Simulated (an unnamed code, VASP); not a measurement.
# CdS: VASP beside the unnamed code

```
Cd S
1.0
     4.26117    0.00000    0.00000
    -2.13058    3.69028    0.00000
     0.00000    0.00000    5.80417
Cd S
1 1
Direct
  0.00000 0.00000 0.44269
  0.66667 0.33333 0.43431
```

Alike in both runs: task single point; functional B3LYP; k mesh 6 × 6 × 2; no spin polarisation.

```csv
,VASP,unnamed code
version,VASP 6.6.1,unnamed code
potentials or method,"VASP PAW PBE potentials, release 64 (Cd, S), cutoff 400 eV","plane waves, PAW"
occupations,"gaussian, width 0.01 eV",fixed
valence electrons in the cell,18,26
```

|  | VASP | unnamed code | unnamed code less VASP |
| --- | --- | --- | --- |
| gap on the k mesh at the Fermi level (eV) | 2.68 | 2.66 | -0.017 |

VASP's potentials were made for PBE, not for B3LYP. VASP's potentials hold 18 valence electrons a cell and the unnamed code's 26, so a difference there can come from the potentials and not from the codes.

The k mesh is coarse, so the values compare programs but aren't converged.
